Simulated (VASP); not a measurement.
Wanted: the native input for a VASP 6.6.1 run.

| Property | Result |
| --- | --- |
| Task | single point |
| Functional | PBE |
| Potentials or basis | VASP PAW PBE potentials, release 64 (Li_sv, Mg, B, N) |
| Cutoff | 520 eV |
| k mesh | 8 × 8 × 8 |
| Occupations | gaussian, width 0.01 eV |
| Spin | no spin polarisation |
| Dipole correction | no |
| Further INCAR settings | ALGO = Normal; EDIFF = 1e-06; NBANDS = 17 |

The structure of LiMgBN2 lies in POSCAR:

```
LiMgBN2
1.0
   -1.8849363216      1.8849363216      4.4009367821
    1.8849363216     -1.8849363216      4.4009367821
    1.8849363216      1.8849363216     -4.4009367821
Li Mg B N
1 1 1 2
Direct
    0.2500000000      0.7500000000      0.5000000000
    0.7500000000      0.2500000000      0.5000000000
    0.5000000000      0.5000000000      0.0000000000
    0.6512286241      0.6512286241      0.0000000000
    0.3487713759      0.3487713759      0.0000000000
```

The input as run:

INCAR

```
ALGO = Normal
EDIFF = 1E-6
ENCUT = 520
GGA = PE
ISIF = 2
ISMEAR = 0
LASPH = T
LCHARG = T
LELF = T
LREAL = F
LVHAR = T
LWAVE = F
NBANDS = 17
NELM = 80
PREC = Accurate
SIGMA = 0.01
```

KPOINTS

```
k-points
0
Gamma
  8 8 8
```

Potentials or basis: VASP PAW PBE potentials, release 64 (Li_sv, Mg, B, N).

Run with:

```bash
$ cat potpaw_PBE.64/Li_sv/POTCAR potpaw_PBE.64/Mg/POTCAR potpaw_PBE.64/B/POTCAR potpaw_PBE.64/N/POTCAR > POTCAR
$ mpirun -np 1 vasp_std > vasp.out
```

Results of the run:

```json
{
 "Largest force": "0.519 eV/Å",
 "Band gap on the k mesh": "2.70 eV (least direct gap 3.59 eV)"
}
```

Run time: 43 s on 1 thread of Intel(R) Xeon(R) 6975P-C (Granite Rapids), on a shared host, peak memory 0.27 GiB.
